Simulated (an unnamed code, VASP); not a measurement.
**Mn in VASP and in the unnamed code**

```xyz
1
Lattice="0.0000 1.7301 1.7301 1.7301 0.0000 1.7301 1.7301 1.7301 0.0000" Properties=species:S:1:pos:R:3 pbc="T T T"
Mn    0.0000    0.0000    0.0000
```

Alike in both runs: functional PBEsol; k mesh 20 × 20 × 20; occupations gaussian, width 0.1 eV; collinear spin.

The unnamed code relaxed the structure, and its values are those at the end. VASP's run is a single point on that final structure, the one shown.

|  | VASP | unnamed code |
| --- | --- | --- |
| version | VASP 6.6.1 | unnamed code |
| potentials or method | VASP PAW PBE potentials, release 64 (Mn_pv) | scalar-relativistic, plane waves, PAW |
| plane-wave cutoff (eV) | 520 | 420 |
| valence electrons in the cell | 13 | 15 |

|  | VASP | unnamed code | unnamed code less VASP |
| --- | --- | --- | --- |
| gap on the k mesh at the Fermi level (eV) | none | none | - |
| pressure (GPa) | 0.0 | 0.0 | +0.04 |
| net moment per atom (μB) | 0.00 | 0.00 | -0.001 |

VASP's potentials were made for PBE, not for PBEsol. A gap of «none» marks a metal or a gap that the smearing closes. VASP's potentials hold 13 valence electrons a cell and the unnamed code's 15, so a difference there can come from the potentials and not from the codes. The unnamed code's warnings: seeded moment not kept.

Time and hardware:

|  | VASP | unnamed code |
| --- | --- | --- |
| wall time | not given | 11 s |
| run on | 1 core | 1 thread |
| processor | Intel Xeon 6975P-C (Granite Rapids) | AMD EPYC 9R45 (Zen 5) |
| launch command | `mpirun -np 1 vasp_std > vasp.out` | `dft run input.yaml --threads 1 --pin off --max-ram 2560MiB --backend cpu --events-out ev --progress --plain --runs-dir out` |

Each run was timed once on a host shared with other jobs, which can slow it. The unnamed code's time covers its whole relaxation, of 4 steps. The unnamed code was a development build.
